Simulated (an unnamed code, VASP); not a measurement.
**TaS2 in VASP and in the unnamed code**

INCAR

```
ALGO = Normal ; DIPOL = 0.5 0.5 0.366
EDIFF = 1E-6 ; ENCUT = 400
GGA = PS ; GGA_COMPAT = False
IDIPOL = 3 ; ISIF = 2
ISMEAR = 0 ; IVDW = 13
LASPH = True ; LCHARG = True
LDIPOL = True ; LELF = True
LREAL = False ; LVACPOTAV = True
LVHAR = True ; LWAVE = False
NBANDS = 18 ; NELM = 120
NELMDL = -8 ; PREC = Accurate
SIGMA = 0.04
```

The input KPOINTS:

```
k-points
0
Gamma
  12 12 1
```

File POSCAR:

```
TaS2
1.0
    3.2356025453      0.0000000000      0.0000000000
   -1.6178012726      2.8021140008      0.0000000000
    0.0000000000      0.0000000000     24.5200000000
S Ta
2 1
Direct
    0.6666666667      0.3333333333      0.3015652144
    0.6666666667      0.3333333333      0.4300863684
    0.3333333333      0.6666666667      0.3660384277
```

Input for the unnamed code:

```yaml
crystal:
  lattice:
    - [3.2356025453, 0.0, 0.0]
    - [-1.6178012726, 2.8021140008, 0.0]
    - [0.0, 0.0, 24.52]
  atoms:
    - { symbol: S, position: [0.6666666667, 0.3333333333, 0.3015652144] }
    - { symbol: Ta, position: [0.3333333333, 0.6666666667, 0.3660384277] }
    - { symbol: S, position: [0.6666666667, 0.3333333333, 0.4300863684] }
basis:
  ecutwfc: 420
kpoints:
  mp_grid: { grid: [12, 12, 1] }
hamiltonian:
  xc: pbesol
  dispersion: d4
  pseudopotentials: { kind: paw, paw: { folder: soft_1 } }
scf:
  occupations: { method: gaussian, width: 0.04 }
  n_extra_bands: 7
  max_iter: 160
output:
  forces: true
  eigenvalues: true
  write_density: true
  write_potential: true
  elf: true
  volumetric_format: npy
efield:
  axis: 3
  dipole_correction: true
```

Alike in both runs: task single point; functional PBEsol; dispersion D4; k mesh 12 × 12 × 1; occupations gaussian, width 0.04 eV; no spin polarisation.

|  | VASP | unnamed code |
| --- | --- | --- |
| version | VASP 6.6.1 | unnamed code |
| potentials or method | VASP PAW PBE potentials, release 64 (S, Ta_pv), cutoff 400 eV | scalar-relativistic, plane waves, PAW |
| valence electrons in the cell | 23 | 25 |

```tsv
	VASP	unnamed code	unnamed code less VASP
gap on the k mesh at the Fermi level (eV)	none	none	-
rms of the force components (eV/Å)	0.055	0.054	-0.0009
```

VASP's potentials were made for PBE, not for PBEsol, and the unnamed code warns of the same on its side. A gap of «none» marks a metal or a gap that the smearing closes. VASP's potentials hold 23 valence electrons a cell and the unnamed code's 25, so a difference there can come from the potentials and not from the codes. The unnamed code's warnings: xc potential rough in thin density.

Neither program's run includes spin-orbit coupling.

Run times:

- unnamed code: 6.4 s of wall time on 2 threads of an Intel Xeon Platinum 8259CL (Skylake/Cascade Lake), started by `dft run input.yaml --threads 2 --pin off --max-ram 5120MiB --backend cpu --events-out ev --progress --plain --runs-dir out`.

Each run was timed once on a shared host, so it is rough. A time includes anything else that the run computed. The unnamed code was a development build.
